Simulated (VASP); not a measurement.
# GdMn3 (Pm-3m) in VASP: further runs

Runs on GdMn3. Level: PBE+U. Tasks: single point.

Everything below comes from runs of VASP 6.6.1. Logs are shortened: lines on timing, memory, paths and dates and some standing lists are left out, and cuts for length are marked.

### Step 1. The cell of the first run

Symmetry: Pm-3m, No. 221, cubic system. Conventional cell: a = 4.131 Å, b = 4.131 Å, c = 4.131 Å, α = 90.00°, β = 90.00°, γ = 90.00°. Within 3.8 Å of Gd (site symmetry m-3m) lie 12 Mn at 2.92 Å. Within 3.8 Å of Mn (site symmetry 4/mmm) lie 4 Gd at 2.92 Å and 8 Mn at 2.92 Å.

### Step 2. Single point, PBE+U, collinear spin, ferrimagnetic start (17.62 Å³/atom)

Input file INCAR:

```
SYSTEM = GdMn3
PREC     = Accurate       ! precision mode
ENCUT    = 520            ! plane-wave cutoff, eV
EDIFF    = 1E-7           ! SCF threshold, eV
ISMEAR   = 0              ! smearing method
SIGMA    = 0.05           ! smearing width, eV
LREAL    = .False.        ! projectors in reciprocal space
LASPH    = .True.         ! aspherical terms in the spheres
NELM     = 150            ! most SCF steps
ALGO     = Normal         ! electronic algorithm
ISIF     = 2              ! what is computed and relaxed
LWAVE    = .False.        ! write WAVECAR
LCHARG   = .True.         ! write CHGCAR
ISPIN    = 2              ! spin polarisation
MAGMOM   = 7.96 -3.7 -3.7 -3.7 ! initial moments
LORBIT   = 11             ! projections on sites
LMAXMIX  = 6              ! l up to which the mixer works
LDAU     = .True.         ! DFT+U
LDAUTYPE = 2            
LDAUL    = 3 -1           ! shell
LDAUU    = 6 0            ! U, eV
LDAUJ    = 0 0          
LDAUPRINT= 1            
GGA      = PE             ! functional
LELF     = .True.         ! ELF
LVHAR    = .True.       
NBANDS   = 40             ! bands
```

Input file KPOINTS:

```
Automatic mesh
0
Gamma
  6 6 6
  0 0 0
```

Input file POSCAR:

```
GdMn3
1.0
    4.1305773977      0.0000000000      0.0000000000
    0.0000000000      4.1305773977      0.0000000000
    0.0000000000      0.0000000000      4.1305773977
Gd Mn
1 3
Direct
    0.0000000000      0.0000000000      0.0000000000
    0.0000000000      0.5000000000      0.5000000000
    0.5000000000      0.5000000000      0.0000000000
    0.5000000000      0.0000000000      0.5000000000
```

Potentials or basis: VASP PAW PBE potentials, release 64 (Gd, Mn_pv).

The run is started by

```sh
> cat potpaw_PBE.64/Gd/POTCAR potpaw_PBE.64/Mn_pv/POTCAR > POTCAR
> mpirun -np 1 vasp_std > vasp.out
```

OUTCAR:

```text
SYSTEM = GdMn3
   PREC = Accurate
   ENCUT = 520
   EDIFF = 1E-7
   ISMEAR = 0
   LREAL = .False.
   LASPH = .True.
   NELM = 150
   ISIF = 2
   ISPIN = 2
   LORBIT = 11
   GGA = PE

 ion  position               nearest neighbor table
   1  0.000  0.000  0.000-   2 2.92   3 2.92   4 2.92   2 2.92   4 2.92   2 2.92   3 2.92   2 2.92
                             3 2.92   4 2.92   4 2.92   3 2.92
   2  0.000  0.500  0.500-   1 2.92   3 2.92   4 2.92   1 2.92   3 2.92   1 2.92   4 2.92   1 2.92
                             3 2.92   4 2.92   3 2.92   4 2.92
   3  0.500  0.500  0.000-   1 2.92   2 2.92   4 2.92   2 2.92   4 2.92   1 2.92   4 2.92   4 2.92
                             1 2.92   2 2.92   2 2.92   1 2.92
   4  0.500  0.000  0.500-   1 2.92   2 2.92   3 2.92   1 2.92   3 2.92   2 2.92   3 2.92   3 2.92
                             1 2.92   2 2.92   1 2.92   2 2.92

  LATTYP: Found a simple cubic cell.
 ALAT       =     4.1305773977

  Lattice vectors:

 A1 = (   4.1305773977,   0.0000000000,   0.0000000000)
 A2 = (   0.0000000000,   4.1305773977,   0.0000000000)
 A3 = (   0.0000000000,   0.0000000000,   4.1305773977)

Analysis of symmetry for initial positions (statically):
=====================================================================
 Subroutine PRICEL returns:
 Original cell was already a primitive cell.

 Routine SETGRP: Setting up the symmetry group for a
 simple cubic supercell.

 Subroutine GETGRP returns: Found 48 space group operations
 (whereof 48 operations were pure point group operations)
 out of a pool of 48 trial point group operations.

The static configuration has the point symmetry O_h .

Analysis of symmetry for dynamics (positions and initial velocities):
=====================================================================
 Subroutine PRICEL returns:
 Original cell was already a primitive cell.

 Routine SETGRP: Setting up the symmetry group for a
 simple cubic supercell.

 Subroutine GETGRP returns: Found 48 space group operations
 (whereof 48 operations were pure point group operations)
 out of a pool of 48 trial point group operations.

The dynamic configuration has the point symmetry O_h .

Analysis of structural, dynamic, and magnetic symmetry:
=====================================================================
 Subroutine PRICEL returns:
 Original cell was already a primitive cell.

 Routine SETGRP: Setting up the symmetry group for a
 simple cubic supercell.

 Subroutine GETGRP returns: Found 48 space group operations
 (whereof 48 operations were pure point group operations)
 out of a pool of 48 trial point group operations.

The overall configuration has the point symmetry O_h .

 Subroutine INISYM returns: Found 48 space group operations
 (whereof 48 operations are pure point group operations),
 and found     1 'primitive' translations

----------------------------------------------------------------------------------------

                                     Primitive cell

  volume of cell :      70.4745

  direct lattice vectors                    reciprocal lattice vectors
[... 142 lines left out ...]

spin component  2

  0.0044  0.0000 -0.0005 -0.0000 -0.0000  0.0000  0.0000
  0.0000  0.0054  0.0000  0.0000 -0.0000 -0.0000 -0.0000
 -0.0005  0.0000  0.0046  0.0000 -0.0000 -0.0000  0.0000
 -0.0000  0.0000  0.0000  0.0040  0.0000 -0.0000  0.0000
 -0.0000 -0.0000 -0.0000  0.0000  0.0046  0.0000  0.0005
  0.0000 -0.0000 -0.0000 -0.0000  0.0000  0.0050  0.0000
  0.0000 -0.0000  0.0000  0.0000  0.0005  0.0000  0.0044

 occupancies and eigenvectors

  o =  0.0040  v =  0.0000  0.0000  0.0000  0.0000  0.0000  0.0000  0.0000  0.0001  0.0000  0.0001  0.0017  0.6124 -0.0000 -0.7906      0.0000  0.0000  0.0000  0.0000  0.0000  0.0000  0.0000  0.0000  0.0000  0.0000  0.0000  0.0000  0.0000  0.0000
[... 10 lines left out ...]
  o =  0.9918  v =  0.0000 -1.0000 -0.0000  0.0000  0.0000 -0.0000 -0.0000  0.0000  0.0000  0.0000  0.0000  0.0000  0.0000  0.0000      0.0000  0.0000  0.0000  0.0000  0.0000  0.0000  0.0000  0.0000  0.0000  0.0000  0.0000  0.0000  0.0000  0.0000

 number of electron      56.9999947 magnetization      -2.6820043

 Free energy of the ion-electron system (eV)
  ---------------------------------------------------
  ext. energy  EPLUGINS =         0.00000000
  ---------------------------------------------------
  free energy    TOTEN  =       -36.92930004 eV

  energy without entropy =      -36.92657155  energy(sigma->0) =      -36.92793579

 E-fermi :   5.9606     XC(G=0): -11.7187

 val. band max:        5.9499542924   @ k =   0.3333   0.3333   0.0000
 cond. band min:       5.9790149314   @ k =   0.5000   0.5000   0.1667
 fundamental gap:      0.0290606390
 Fermi energy:         5.9606071452

 spin component 1

 k-point     1 :       0.0000    0.0000    0.0000
  band No.  band energies     occupation
      1     -39.9541      1.00000
      2     -39.9541      1.00000
      3     -39.9541      1.00000
      4     -39.9202      1.00000
      5     -39.9202      1.00000
      6     -39.9202      1.00000
[... 849 lines left out ...]
     39       8.4184      0.00000
     40       9.6883      0.00000
 Fermi energy:         5.9606071452

 spin component 2

 k-point     1 :       0.0000    0.0000    0.0000
  band No.  band energies     occupation
      1     -43.4600      1.00000
      2     -43.4600      1.00000
      3     -43.4600      1.00000
      4     -43.4336      1.00000
      5     -43.4336      1.00000
      6     -43.4336      1.00000
[... 849 lines left out ...]
     39      10.3276      0.00000
     40      10.3276      0.00000

------------------------ aborting loop because EDIFF is reached ----------------------------------------

  FORCE on cell =-STRESS in cart. coord.  units (eV):
  Direction    XX          YY          ZZ          XY          YZ          ZX
  --------------------------------------------------------------------------------------
  -------------------------------------------------------------------------------------
  Total       -0.0304454     -0.0304454     -0.0304454     -0.0000000      0.0000000     -0.0000000
  in kB       -0.6921494     -0.6921494     -0.6921494     -0.0000000      0.0000000     -0.0000000
  external PRESSURE =      -0.6921494 kB  Pullay stress =       0.0000000 kB

 VOLUME and BASIS-vectors are now :
 -----------------------------------------------------------------------------
  energy-cutoff  :      520.00
  volume of cell :       70.47
      direct lattice vectors                 reciprocal lattice vectors
     4.130577398  0.000000000  0.000000000     0.242096904  0.000000000  0.000000000
     0.000000000  4.130577398  0.000000000     0.000000000  0.242096904  0.000000000
     0.000000000  0.000000000  4.130577398     0.000000000  0.000000000  0.242096904

 POSITION                                       TOTAL-FORCE (eV/Angst)
 -----------------------------------------------------------------------------------
      0.00000      0.00000      0.00000         0.000000      0.000000      0.000000
      0.00000      2.06529      2.06529         0.000000      0.000000      0.000000
      2.06529      2.06529      0.00000         0.000000      0.000000      0.000000
      2.06529      0.00000      2.06529         0.000000      0.000000      0.000000
 -----------------------------------------------------------------------------------
    total drift:                                0.000000     -0.000000     -0.000000

  FREE ENERGIE OF THE ION-ELECTRON SYSTEM (eV)
  ---------------------------------------------------
  free  energy   TOTEN  =       -36.9293000354 eV

  energy  without entropy=      -36.9265715491  energy(sigma->0) =      -36.92793579

 total charge

# of ion       s       p       d       f       tot
--------------------------------------------------
    1        2.083   5.579   0.745   6.945  15.352
    2        0.335   6.196   5.002   0.000  11.533
    3        0.335   6.196   5.002   0.000  11.533
    4        0.335   6.196   5.002   0.000  11.533
--------------------------------------------------
tot          3.087  24.167  15.751   6.945  49.950

 magnetization (x)

# of ion       s       p       d       f       tot
--------------------------------------------------
    1        0.016  -0.093   0.266   6.882   7.072
    2       -0.007   0.002  -3.299   0.000  -3.304
    3       -0.007   0.002  -3.299   0.000  -3.304
    4       -0.007   0.002  -3.299   0.000  -3.304
--------------------------------------------------
tot         -0.003  -0.087  -9.632   6.882  -2.840
```

Wall time 91 s (1 thread of Intel Xeon Platinum 8559C (Emerald Rapids), shared host); peak memory 0.26 GiB.

What came out:

```yaml
Free_energy: -36.9293 eV
Pressure: -0.1 GPa
Net_moment: -2.68 μB per cell
Site_moments: Gd +7.07; Mn -3.30 μB
Valence_electrons_inside_the_program's_atomic_spheres: Gd 15.35; Mn 11.53
```

Levels at points of the mesh, in eV from the Fermi level:
Spin up:
| k point | band 25 | band 26 | band 27 | band 28 | band 29 | band 30 |
| --- | --- | --- | --- | --- | --- | --- |
| (0.00, 0.00, 0.00) | -1.34 | -1.34 | -1.34 | 0.91 | 0.91 | 0.91 |
| (0.50, 0.00, 0.00) | -0.56 | -0.56 | -0.32 | -0.24 | 0.17 | 0.17 |
| (0.50, 0.50, 0.00) | -0.41 | -0.41 | -0.25 | 0.15 | 0.15 | 0.22 |
| (0.50, 0.50, 0.50) | -0.18 | 0.59 | 0.59 | 0.59 | 1.04 | 1.04 |
Spin down:
```csv
k point,band 26,band 27,band 28,band 29,band 30,band 31,band 32,band 33,band 34,band 35
"(0.00, 0.00, 0.00)",-0.85,-0.51,-0.51,-0.51,2.28,2.28,2.28,2.60,2.60,4.10
"(0.50, 0.00, 0.00)",-1.57,-1.56,-1.56,-1.14,-0.51,1.71,1.71,2.18,3.95,4.17
"(0.50, 0.50, 0.00)",-1.70,-1.70,-1.64,-1.23,-1.20,0.89,0.89,2.72,2.72,4.23
"(0.50, 0.50, 0.50)",-0.72,-0.72,-0.72,-0.69,1.35,1.35,1.35,1.49,1.49,1.49
```

Eigenvalues of the final occupation matrices:
```csv
site,spin,trace,eigenvalues
site 1 f,1,6.92,0.99 0.99 0.99 0.99 0.99 0.99 0.99
site 1 f,2,0.03,0.00 0.00 0.00 0.01 0.01 0.01 0.01
```

Caveat: spin-orbit coupling is left out, which moves the levels of the heavy elements. The state reached can hang on the start; a lower one may exist.

### Step 3. Single point, PBE+U, collinear spin, ferrimagnetic start (18.32 Å³/atom)

This run uses another cell than the first one, of 18.32 Å³/atom.

Input file INCAR:

```
PREC     = Accurate       # precision mode
ENCUT    = 520            # plane-wave cutoff, eV
EDIFF    = 1E-6           # SCF threshold, eV
ISMEAR   = 0              # smearing method
SIGMA    = 0.05           # smearing width, eV
LREAL    = F              # projectors in reciprocal space
LASPH    = T              # aspherical terms in the spheres
NELM     = 150            # most SCF steps
ALGO     = Normal         # electronic algorithm
ISIF     = 2              # what is computed and relaxed
LWAVE    = F              # write WAVECAR
LCHARG   = T              # write CHGCAR
ISPIN    = 2              # spin polarisation
MAGMOM   = 8 -3.76 -3.76 -3.76 # initial moments
LORBIT   = 11             # projections on sites
LMAXMIX  = 6              # l up to which the mixer works
LDAU     = T              # DFT+U
LDAUTYPE = 2            
LDAUL    = 3 -1           # shell
LDAUU    = 6 0            # U, eV
LDAUJ    = 0 0          
LDAUPRINT= 1            
GGA      = PE             # functional
LELF     = T              # ELF
LVHAR    = T            
NBANDS   = 40             # bands
```

Input file KPOINTS:

```
Automatic mesh
0
Gamma
  8 8 8
```

Input file POSCAR:

```
GdMn3
1.0
    4.1849333337      0.0000000000      0.0000000000
    0.0000000000      4.1849333337      0.0000000000
    0.0000000000      0.0000000000      4.1849333337
Gd Mn
1 3
Direct
    0.0000000000      0.0000000000      0.0000000000
    0.0000000000      0.5000000000      0.5000000000
    0.5000000000      0.5000000000      0.0000000000
    0.5000000000      0.0000000000      0.5000000000
```

Potentials or basis: VASP PAW PBE potentials, release 64 (Gd, Mn_pv).

The run is started by

```sh
> cat potpaw_PBE.64/Gd/POTCAR potpaw_PBE.64/Mn_pv/POTCAR > POTCAR
> mpirun -np 1 vasp_std > vasp.out
```

Run time: 6.9 min. Hardware: 1 thread of AMD EPYC 7R43 (Zen 3), shared host; peak memory 0.29 GiB.

The run converged. Its results:

- Free energy: -36.8836 eV
- Pressure: -2.8 GPa
- Net moment: -2.79 μB per cell
- Site moments: Gd +7.09; Mn -3.35 μB
- Valence electrons inside the program's atomic spheres: Gd 15.32; Mn 11.50

Levels at points of the mesh, in eV from the Fermi level:
Spin up:
```
           k point  band 24  band 25  band 26  band 27  band 28  band 29  band 30  band 31
(0.00, 0.00, 0.00)    -1.27    -1.27    -1.27    -1.26     0.89     0.89     0.89     2.11
(0.50, 0.00, 0.00)    -0.61    -0.55    -0.55    -0.30    -0.20     0.15     0.15     1.03
(0.50, 0.50, 0.00)    -1.75    -0.39    -0.39    -0.23     0.17     0.17     0.21     0.43
(0.50, 0.50, 0.50)    -1.31    -0.21     0.60     0.60     0.60     1.00     1.00     1.04
```
Spin down:
| k point | band 27 | band 28 | band 29 | band 30 | band 31 | band 32 | band 33 | band 34 |
| --- | --- | --- | --- | --- | --- | --- | --- | --- |
| (0.00, 0.00, 0.00) | -0.66 | -0.66 | -0.66 | 2.13 | 2.13 | 2.13 | 2.40 | 2.40 |
| (0.50, 0.00, 0.00) | -1.64 | -1.64 | -1.26 | -0.66 | 1.62 | 1.62 | 2.05 | 3.82 |
| (0.50, 0.50, 0.00) | -1.79 | -1.72 | -1.34 | -1.22 | 0.67 | 0.67 | 2.60 | 2.60 |
| (0.50, 0.50, 0.50) | -0.87 | -0.87 | -0.71 | 1.18 | 1.18 | 1.18 | 1.28 | 1.28 |

Eigenvalues of the final occupation matrices:
```tsv
site	spin	trace	eigenvalues
site 1 f	1	6.92	0.99 0.99 0.99 0.99 0.99 0.99 0.99
site 1 f	2	0.03	0.00 0.00 0.00 0.00 0.00 0.00 0.00
```

Caveat: spin-orbit coupling is left out, which moves the levels of the heavy elements. The state reached can hang on the start; a lower one may exist.

### Step 4. Single point, PBE+U, collinear spin, ferrimagnetic start (18.85 Å³/atom)

This run uses another cell than the first one, of 18.85 Å³/atom.

Input file INCAR:

```
SYSTEM = GdMn3
PREC     = Accurate       ! precision mode
ENCUT    = 520            ! plane-wave cutoff, eV
EDIFF    = 1E-7           ! SCF threshold, eV
ISMEAR   = 0              ! smearing method
SIGMA    = 0.05           ! smearing width, eV
LREAL    = .False.        ! projectors in reciprocal space
LASPH    = .True.         ! aspherical terms in the spheres
NELM     = 150            ! most SCF steps
ALGO     = Normal         ! electronic algorithm
ISIF     = 2              ! what is computed and relaxed
LWAVE    = .False.        ! write WAVECAR
LCHARG   = .False.        ! write CHGCAR
ISPIN    = 2              ! spin polarisation
MAGMOM   = 8.03 -3.79 -3.79 -3.79 ! initial moments
LORBIT   = 11             ! projections on sites
LMAXMIX  = 6              ! l up to which the mixer works
LDAU     = .True.         ! DFT+U
LDAUTYPE = 2            
LDAUL    = 3 -1           ! shell
LDAUU    = 6 0            ! U, eV
LDAUJ    = 0 0          
LDAUPRINT= 1            
GGA      = PE             ! functional
NBANDS   = 40             ! bands
```

Input file KPOINTS:

```
regular mesh
0
Gamma
  8 8 8
  0 0 0
```

Input file POSCAR:

```
GdMn3
1.0
    4.2247922405      0.0000000000      0.0000000000
    0.0000000000      4.2247922405      0.0000000000
    0.0000000000      0.0000000000      4.2247922405
Gd Mn
1 3
Direct
    0.0000000000      0.0000000000      0.0000000000
    0.0000000000      0.5000000000      0.5000000000
    0.5000000000      0.5000000000      0.0000000000
    0.5000000000      0.0000000000      0.5000000000
```

The run is started by

```sh
> cat potpaw_PBE.64/Gd/POTCAR potpaw_PBE.64/Mn_pv/POTCAR > POTCAR
> mpirun -np 1 vasp_std > vasp.out
```

It took 4.6 min on 1 thread of AMD EPYC 7R43 (Zen 3), shared host; peak memory 0.29 GiB.

The run converged. Its results:

| Quantity | Value |
| --- | --- |
| Free energy | -36.8351 eV |
| Pressure | -4.7 GPa |
| Net moment | -2.79 μB per cell |
| Site moments | Gd +7.11; Mn -3.38 μB |
| Valence electrons inside the program's atomic spheres | Gd 15.30; Mn 11.48 |

Levels at points of the mesh, in eV from the Fermi level:
Spin up:
```
           k point  band 23  band 24  band 25  band 26  band 27  band 28  band 29  band 30  band 31  band 32
(0.00, 0.00, 0.00)    -2.65    -1.21    -1.21    -1.21    -1.21     0.88     0.88     0.88     2.06     2.06
(0.50, 0.00, 0.00)    -1.76    -0.58    -0.54    -0.54    -0.28    -0.17     0.14     0.14     1.01     1.37
(0.50, 0.50, 0.00)    -1.80    -1.80    -0.38    -0.38    -0.21     0.18     0.18     0.21     0.44     0.51
(0.50, 0.50, 0.50)    -2.82    -1.31    -0.23     0.61     0.61     0.61     0.98     0.98     0.98     0.98
```
Spin down:
| k point | band 27 | band 28 | band 29 | band 30 | band 31 | band 32 | band 33 | band 34 |
| --- | --- | --- | --- | --- | --- | --- | --- | --- |
| (0.00, 0.00, 0.00) | -0.75 | -0.75 | -0.75 | 2.05 | 2.05 | 2.05 | 2.28 | 2.28 |
| (0.50, 0.00, 0.00) | -1.69 | -1.69 | -1.33 | -0.75 | 1.57 | 1.57 | 1.97 | 3.73 |
| (0.50, 0.50, 0.00) | -1.84 | -1.76 | -1.40 | -1.21 | 0.53 | 0.53 | 2.53 | 2.53 |
| (0.50, 0.50, 0.50) | -0.95 | -0.95 | -0.70 | 1.08 | 1.08 | 1.08 | 1.16 | 1.16 |

Eigenvalues of the final occupation matrices:
| site | spin | trace | eigenvalues |
| --- | --- | --- | --- |
| site 1 f | 1 | 6.92 | 0.99 0.99 0.99 0.99 0.99 0.99 0.99 |
| site 1 f | 2 | 0.03 | 0.00 0.00 0.00 0.00 0.00 0.00 0.00 |

Caveat: the cell stands under tension; spin-orbit coupling is left out, which moves the levels of the heavy elements. The state reached can hang on the start; a lower one may exist.

### Step 5. Summary

```tsv
cell	k mesh	gap on the mesh (eV)	pressure (GPa)	moment (μB)
a = 4.131 Å, 4 atoms	6 × 6 × 6	none	-0.1	2.68
a = 4.185 Å, 4 atoms	8 × 8 × 8	none	-2.8	2.79
a = 4.225 Å, 4 atoms	8 × 8 × 8	none	-4.7	2.79
```

Alike in all rows: task single point; level PBE+U; potentials or basis VASP PAW PBE potentials, release 64 (Gd, Mn_pv); spin collinear, ferrimagnetic start; Gd f U = 6.0 eV; cutoff (eV) 520; smearing gaussian 0.05 eV.

Caveats: spin-orbit coupling is left out, which moves the levels of the heavy elements; the cell stands under tension (at least some runs).

Absolute energies hang on the potentials; compare differences alone.

The gap in the log of VASP goes by the Fermi energy; the results here count the filled bands.